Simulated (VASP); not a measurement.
# TaN (Cmc2_1) in VASP: notebook

Runs on TaN. Level: PBEsol. Tasks: single point.

Everything below comes from runs of VASP 6.6.1. Logs are shortened: lines on timing, memory, paths and dates and some standing lists are left out, and cuts for length are marked.

## (1) The cell of the first run

Symmetry: Cmc2_1, No. 36, orthorhombic system. The conventional cell has a = 2.888 Å, b = 5.813 Å, c = 6.052 Å, α = 90.00°, β = 90.00°, γ = 90.00°. Ta (site symmetry m) has 4 N at 1.97 to 2.21 Å within 2.6 Å. Within 2.6 Å of N (site symmetry m) lie 4 Ta at 1.97 to 2.21 Å.

## (2) Single point, PBEsol

Contents of INCAR:

```
ALGO = Fast ; EDIFF = 1E-6
ENCUT = 520 ; GGA = PS
ISIF = 2 ; ISMEAR = 0
LASPH = T ; LCHARG = F
LREAL = F ; LWAVE = F
NBANDS = 24 ; NELM = 100
PREC = Accurate ; SIGMA = 0.15
```

Contents of KPOINTS:

```
k-points
0
Gamma
  15 15 8
```

Contents of POSCAR:

```
TaN
1.0
    2.8878384977      0.0000000000      0.0000000000
   -1.4439192489      2.9064995823      0.0000000000
    0.0000000000      0.0000000000      6.0516298700
Ta N
2 2
Direct
    0.3333333333      0.6666666667      0.0301041378
    0.6666666667      0.3333333333      0.5301041378
    0.3333333333      0.6666666667      0.3548958622
    0.6666666667      0.3333333333      0.8548958622
```

Potentials or basis: VASP PAW PBE potentials, release 64 (Ta_pv, N).

Started as:

```sh
$ cat potpaw_PBE.64/Ta_pv/POTCAR potpaw_PBE.64/N/POTCAR > POTCAR
$ mpirun -np 1 vasp_std > vasp.out
```

OUTCAR:

```text
EDIFF = 1E-6
   ENCUT = 520
   GGA = PS
   ISIF = 2
   ISMEAR = 0
   LASPH = T
   LREAL = F
   NELM = 100
   PREC = Accurate

 ion  position               nearest neighbor table
   1  0.333  0.667  0.030-   3 1.97   4 2.04   4 2.04   4 2.21   2 3.49   2 3.49   2 3.49   2 3.49
                             2 3.59   2 3.59
   2  0.667  0.333  0.530-   4 1.97   3 2.04   3 2.04   3 2.21   1 3.49   1 3.49   1 3.49   1 3.49
                             1 3.59   1 3.59
   3  0.333  0.667  0.355-   1 1.97   2 2.04   2 2.04   2 2.21
   4  0.667  0.333  0.855-   2 1.97   1 2.04   1 2.04   1 2.21

  LATTYP: Found a base centered orthorhombic cell.
 ALAT       =     2.8878384977
 B/A-ratio  =     2.0129239115
 C/A-ratio  =     2.0955568931

  Lattice vectors:

 A1 = (   1.4439192489,  -2.9064995823,   0.0000000000)
 A2 = (   1.4439192488,   2.9064995823,   0.0000000000)
 A3 = (   0.0000000000,   0.0000000000,   6.0516298700)

Analysis of symmetry for initial positions (statically):
=====================================================================
 Subroutine PRICEL returns:
 Original cell was already a primitive cell.

 Routine SETGRP: Setting up the symmetry group for a
 base centered orthorhombic supercell.

 Subroutine GETGRP returns: Found  4 space group operations
 (whereof  2 operations were pure point group operations)
 out of a pool of  8 trial point group operations.

The static configuration has the point symmetry C_1h.
 The point group associated with its full space group is C_2v.

Analysis of symmetry for dynamics (positions and initial velocities):
=====================================================================
 Subroutine PRICEL returns:
 Original cell was already a primitive cell.

 Routine SETGRP: Setting up the symmetry group for a
 base centered orthorhombic supercell.

 Subroutine GETGRP returns: Found  4 space group operations
 (whereof  2 operations were pure point group operations)
 out of a pool of  8 trial point group operations.

The dynamic configuration has the point symmetry C_1h.
 The point group associated with its full space group is C_2v.

 Subroutine INISYM returns: Found  4 space group operations
 (whereof  2 operations are pure point group operations),
 and found     1 'primitive' translations

----------------------------------------------------------------------------------------

                                     Primitive cell

  volume of cell :      50.7944

  direct lattice vectors                    reciprocal lattice vectors
     2.887838498  0.000000000  0.000000000     0.346279752  0.172028237  0.000000000
    -1.443919249  2.906499582  0.000000000     0.000000000  0.344056475  0.000000000
     0.000000000  0.000000000  6.051629870     0.000000000  0.000000000  0.165244739

  length of vectors
     2.887838498  3.245403306  6.051629870     0.386656671  0.344056475  0.165244739

  position of ions in fractional coordinates (direct lattice)
     0.333333333  0.666666667  0.030104138
     0.666666667  0.333333333  0.530104138
     0.333333333  0.666666667  0.354895862
     0.666666667  0.333333333  0.854895862

  ion indices of the primitive-cell ions
   primitive index   ion index
                 1           1
                 2           2
                 3           3
                 4           4

----------------------------------------------------------------------------------------

 KPOINTS: k-points

Automatic generation of k-mesh.
 Grid dimensions read from file:
 generate k-points for:   15   15    8

 Generating k-lattice:

  Cartesian coordinates                     Fractional coordinates (reciprocal lattice)
     0.023085317  0.011468549  0.000000000     0.066666667  0.000000000  0.000000000
     0.000000000  0.022937098  0.000000000     0.000000000  0.066666667  0.000000000
     0.000000000  0.000000000  0.020655592     0.000000000  0.000000000  0.125000000

  Length of vectors
     0.025777111  0.022937098  0.020655592

  Shift w.r.t. Gamma in fractional coordinates (k-lattice)
     0.000000000  0.000000000  0.000000000

 Subroutine IBZKPT returns following result:
 ===========================================

 Found    320 irreducible k-points:

 Following reciprocal coordinates:
            Coordinates               Weight
  0.000000  0.000000  0.000000      1.000000
  0.066667  0.000000  0.000000      4.000000
  0.133333  0.000000  0.000000      4.000000
  0.200000  0.000000  0.000000      4.000000
  0.266667  0.000000  0.000000      4.000000
  0.333333  0.000000  0.000000      4.000000
[... 16 lines left out ...]
  0.000000  0.133333  0.000000      2.000000
  0.066667  0.133333  0.000000      4.000000
 [... further k-points ...]
   k-points           NKPTS =    320   k-points in BZ     NKDIM =    320   number of bands    NBANDS=     24
   number of dos      NEDOS =    301   number of ions     NIONS =      4
   total plane-waves  NPLWV =  27648
   dimension x,y,z NGX =    24 NGY =   24 NGZ =   48
   dimension x,y,z NGXF=    48 NGYF=   48 NGZF=   96
   ions per type =               2   2
   NGX,Y,Z   is equivalent  to a cutoff of  13.82, 12.29, 13.19 a.u.
   NGXF,Y,Z  is equivalent  to a cutoff of  27.63, 24.59, 26.37 a.u.
 SYSTEM =  unknown system
   PREC   = accura    normal or accurate (medium, high low for compatibility)
   ISTART =      0    job   : 0-new  1-cont  2-samecut
   ICHARG =      2    charge: 1-file 2-atom 10-const
   ISPIN  =      1    spin polarized calculation?
   LNONCOLLINEAR =      F non collinear calculations
   LSORBIT =      F    spin-orbit coupling
   LASPH  =      T    aspherical Exc in radial PAW
   ENCUT  =  520.0 eV  38.22 Ry    6.18 a.u.   5.37  6.03 11.25*2*pi/ulx,y,z
   NELM   =    100;   NELMIN=  2; NELMDL= -5     # of ELM steps
   EDIFF  = 0.1E-05   stopping-criterion for ELM
   LREAL  =      F    real-space projection
   EDIFFG = 0.1E-04   stopping-criterion for IOM
   NSW    =      0    number of steps for IOM
   IBRION =     -1    ionic relax: 0-MD 1-quasi-New 2-CG
   NFREE  =      0    steps in history (QN), initial steepest desc. (CG)
   ISIF   =      2    stress and relaxation
   ISYM   =      2    0-nonsym 1-usesym 2-fastsym
   POTIM  = 0.5000    time-step for ionic-motion
   TEBEG  =    0.0;   TEEND  =   0.0 temperature during run
   PSTRESS=    0.0 pullay stress
   NELECT =      32.0000    total number of electrons
   NUPDOWN=      -1.0000    fix difference up-down
   EMIN   =  10.00;   EMAX   =-10.00  energy-range for DOS
   EFERMI =   0.00;   METHOD = LEGACY
   ISMEAR =     0;   SIGMA  =   0.15  broadening in eV -4-tet -1-fermi 0-gaus
   EFERMI_NEDOS =   21; number of points for ismear=-14 and -15
   IALGO  =     68    algorithm
   IMIX   =      4    mixing-type and parameters
     AMIX     =   0.40;   BMIX     =  1.00
     AMIX_MAG =   1.60;   BMIX_MAG =  1.00
  volume/ion in A,a.u.               =      12.70        85.69
  Fermi-wavevector in a.u.,A,eV,Ry     =   1.403416  2.652071 26.797701  1.969575
  Thomas-Fermi vector in A             =   2.526080
   LORBIT       =      0    0 simple, 1 ext, 2 COOP (PROOUT), +10 PAW based schemes
   GGA     = PS    functional components
   LHFCALC =     F    Hartree Fock is set to
   AEXX    =    0.0000 exact exchange contribution
   IVDW    =     0    specifies the selected vdW correction
   LEPSILON=     F    determine dielectric tensor
   LRPA    =     F    only Hartree local field effects (RPA)
 non-spin polarized calculation
 RMM-DIIS sequential band-by-band and
 Gauss-broadening in eV      SIGMA  =   0.15
  energy-cutoff  :      520.00
  volume of cell :       50.79
 maximum number of plane-waves:      1391
 NGX is ok and might be reduce to    24

 number of electron      32.0000000 magnetization

 Free energy of the ion-electron system (eV)
  ---------------------------------------------------
  ext. energy  EPLUGINS =         0.00000000
  ---------------------------------------------------
  free energy    TOTEN  =       -45.33112554 eV

  energy without entropy =      -45.32042436  energy(sigma->0) =      -45.32577495

 E-fermi :   6.4039     XC(G=0): -12.4256

 val. band max:        6.4035654621   @ k =   0.4667  -0.0000   0.0000
 cond. band min:       6.4319979230   @ k =  -0.2000   0.0667   0.0000
 fundamental gap:      0.0284324609
 Fermi energy:         6.4038673033

 k-point     1 :       0.0000    0.0000    0.0000
  band No.  band energies     occupation
      1     -28.9297      2.00000
      2     -28.5530      2.00000
      3     -28.3797      2.00000
      4     -28.3501      2.00000
      5     -28.1189      2.00000
      6     -28.0877      2.00000
[... 16 lines left out ...]
     23      11.6861      0.00000
     24      12.9181      0.00000

 k-point     2 :       0.0667    0.0000    0.0000
  band No.  band energies     occupation
      1     -28.9203      2.00000
      2     -28.5511      2.00000
      3     -28.3853      2.00000
      4     -28.3558      2.00000
      5     -28.1572      2.00000
      6     -28.1272      2.00000
[... 16 lines left out ...]
     23      12.0672      0.00000
     24      13.0314      0.00000

 k-point     3 :       0.1333    0.0000    0.0000
  band No.  band energies     occupation
      1     -28.8934      2.00000
      2     -28.5462      2.00000
      3     -28.4041      2.00000
      4     -28.3759      2.00000
      5     -28.2613      2.00000
      6     -28.2331      2.00000
[... 16 lines left out ...]
     23      12.5651      0.00000
     24      13.2380      0.00000
[... 514 lines left out ...]
 k-point    23 :       0.0000    0.1333    0.0000
  band No.  band energies     occupation
      1     -28.9081      2.00000
      2     -28.5547      2.00000
      3     -28.4527      2.00000
      4     -28.4287      2.00000
      5     -28.1312      2.00000
      6     -28.0976      2.00000
[... 16 lines left out ...]
     23      12.0850      0.00000
     24      12.9561      0.00000

 k-point    24 :       0.0667    0.1333    0.0000
  band No.  band energies     occupation
      1     -28.8892      2.00000
      2     -28.5552      2.00000
      3     -28.4879      2.00000
      4     -28.4688      2.00000
      5     -28.1729      2.00000
      6     -28.1392      2.00000
[... 16 lines left out ...]
     23      12.2586      0.00000
     24      13.3881      0.00000

 [... further k-points ...]

------------------------ aborting loop because EDIFF is reached ----------------------------------------

  FORCE on cell =-STRESS in cart. coord.  units (eV):
  Direction    XX          YY          ZZ          XY          YZ          ZX
  --------------------------------------------------------------------------------------
  -------------------------------------------------------------------------------------
  Total        8.2802230     -4.3399965      0.8410327      0.0000000      0.0000000      0.0000000
  in kB      261.1783012   -136.8940062     26.5282093      0.0000000      0.0000000      0.0000000
  external PRESSURE =      50.2708348 kB  Pullay stress =       0.0000000 kB

 VOLUME and BASIS-vectors are now :
 -----------------------------------------------------------------------------
  energy-cutoff  :      520.00
  volume of cell :       50.79
      direct lattice vectors                 reciprocal lattice vectors
     2.887838498  0.000000000  0.000000000     0.346279752  0.172028237  0.000000000
    -1.443919249  2.906499582  0.000000000     0.000000000  0.344056475  0.000000000
     0.000000000  0.000000000  6.051629870     0.000000000  0.000000000  0.165244739

 POSITION                                       TOTAL-FORCE (eV/Angst)
 -----------------------------------------------------------------------------------
     -0.00000      1.93767      0.18218        -0.000000      1.186582      0.136654
      1.44392      0.96883      3.20799         0.000000     -1.186582      0.136654
     -0.00000      1.93767      2.14770        -0.000000      1.160814     -0.136654
      1.44392      0.96883      5.17351         0.000000     -1.160814     -0.136654
 -----------------------------------------------------------------------------------
    total drift:                               -0.000000      0.000000     -0.000257

  FREE ENERGIE OF THE ION-ELECTRON SYSTEM (eV)
  ---------------------------------------------------
  free  energy   TOTEN  =       -45.3311255428 eV

  energy  without entropy=      -45.3204243555  energy(sigma->0) =      -45.32577495
```

Run time: 7.9 min. Hardware: 1 thread of Oxide Virtual Turin-like, shared host; peak memory 0.39 GiB.

What came out:

```
Free energy            : -45.3311 eV
Pressure               : 5.0 GPa
Largest force          : 1.194 eV/Å
Band gap on the k mesh : zero (bands 16 and 17 overlap by 0.46 eV)
```

Forces in eV/Å, atoms in the order of the input:
```
Ta   0.000  1.187  0.137
Ta   0.000 -1.187  0.137
N    0.000  1.161 -0.137
N    0.000 -1.161 -0.137
```

Stress tensor (GPa, compression positive):
```
 26.12   0.00   0.00
  0.00 -13.69   0.00
  0.00   0.00   2.65
```

Caveat: the cell differs from its parent crystal (strain +e along x and -e along y -0.0750, strain +e along z and -e/2 along x and y +0.0000); the stress differs along the axes, from -14 to 26 GPa; the PAW data sets were made with another functional, which shifts forces and pressure a little; spin-orbit coupling is left out, which moves the levels of the heavy elements.

## (3) Single point, PBEsol

Contents of INCAR:

```
SYSTEM = TaN
  PREC = Accurate
  ENCUT = 520
  EDIFF = 1E-6
  ISMEAR = 0
  SIGMA = 0.15
  LREAL = .FALSE.
  LASPH = .TRUE.
  NELM = 80
  ALGO = Fast
  ISIF = 2
  LWAVE = .FALSE.
  LCHARG = .FALSE.
  GGA = PS
  NBANDS = 24
```

Contents of KPOINTS:

```
Automatic mesh
0
G
  15 15 8
  0 0 0
```

POSCAR: that of step 2 with these lines changed.

```diff
@@ -2,4 +2,4 @@
 1.0
-    2.8878384977      0.0000000000      0.0000000000
-   -1.4439192489      2.9064995823      0.0000000000
+    3.3561366325      0.0000000000      0.0000000000
+   -1.6780683163      2.5009415010      0.0000000000
     0.0000000000      0.0000000000      6.0516298700
```

Potentials or basis: VASP PAW PBE potentials, release 64 (Ta_pv, N).

Started as:

```sh
$ cat potpaw_PBE.64/Ta_pv/POTCAR potpaw_PBE.64/N/POTCAR > POTCAR
$ mpirun -np 1 vasp_std > vasp.out
```

Wall time 8.7 min (1 thread of Oxide Virtual Turin-like, shared host); peak memory 0.4 GiB.

Results (log left out):

* Free energy: -45.3277 eV
* Pressure: 4.9 GPa
* Largest force: 1.574 eV/Å
* Band gap on the k mesh: zero (bands 16 and 17 overlap by 0.84 eV)

Forces in eV/Å, atoms in the order of the input:
```
Ta   0.000 -1.559  0.215
Ta   0.000  1.559  0.215
N    0.000 -1.444 -0.215
N    0.000  1.444 -0.215
```

Stress tensor (GPa, compression positive):
```
-14.10   0.00   0.00
  0.00  25.75   0.00
  0.00   0.00   3.14
```

Levels at points of the mesh, in eV from the Fermi level:
```tsv
k point	band 12	band 13	band 14	band 15	band 16	band 17	band 18	band 19	band 20	band 21
(0.00, 0.00, 0.00)	-5.05	-5.01	-3.87	-0.82	-0.53	-0.53	1.17	2.10	2.15	2.86
(0.00, 0.00, 0.50)	-5.43	-4.50	-4.50	0.30	0.30	0.46	0.46	1.94	1.94	4.23
```

Caveat: the cell differs from its parent crystal (strain +e along x and -e along y +0.0750, strain +e along z and -e/2 along x and y +0.0000); the stress differs along the axes, from -14 to 26 GPa; the PAW data sets were made with another functional, which shifts forces and pressure a little; spin-orbit coupling is left out, which moves the levels of the heavy elements.

The gap in the log of VASP goes by the Fermi energy; the results here count the filled bands.